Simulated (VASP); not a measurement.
AlCo (rocksalt type):

```
Co Al
1.0
     0.00000    2.41380    2.41380
     2.41380    0.00000    2.41380
     2.41380    2.41380    0.00000
Co Al
1 1
Direct
  0.00000 0.00000 0.00000
  0.50000 0.50000 0.50000
```

* Program: VASP 6.6.1
* Task: relaxation of cell and atoms
* Functional: LDA
* Potentials or basis: VASP PAW LDA potentials, release 64 (Co, Al)
* Cutoff: 600 eV
* k mesh: 15 × 15 × 15
* Occupations: fermi-dirac, width 0.08 eV
* Spin: no spin polarisation

At the start: pressure -10.6 GPa; volume 14.06 Å³/atom.

Question: How do energy, volume and symmetry change on relaxing?

Answer: Over 3 steps the energy falls by 44.0 meV/atom and the volume is 12.84 Å³/atom (-8.7 %); space group Fm-3m (No. 225, to 0.1 Å) before and after.

Step by step:
| step | energy change (eV) | largest force (eV/Å) | pressure (GPa) | volume (Å³) |
| --- | --- | --- | --- | --- |
| 1 | 0.0000 | 0.0000 | -10.60 | 28.13 |
| 2 | -0.0626 | 0.0000 | 7.20 | 24.51 |
| 3 | -0.0881 | 0.0000 | -0.03 | 25.68 |

Final structure:
```
Co Al
1.0
     0.00000    2.34159    2.34159
     2.34159    0.00000    2.34159
     2.34159    2.34159    0.00000
Co Al
1 1
Direct
  0.00000 0.00000 0.00000
  0.50000 0.50000 0.50000
```

Caveat: the run has no spin polarisation.

Run time: the LDA cell relaxation behind this (2 atoms in its input) took 2.1 min of wall time on one MPI rank of Intel Xeon 8259CL. Launch command: `mpirun -np 1 vasp_std > vasp.out`. The host was shared with other jobs.
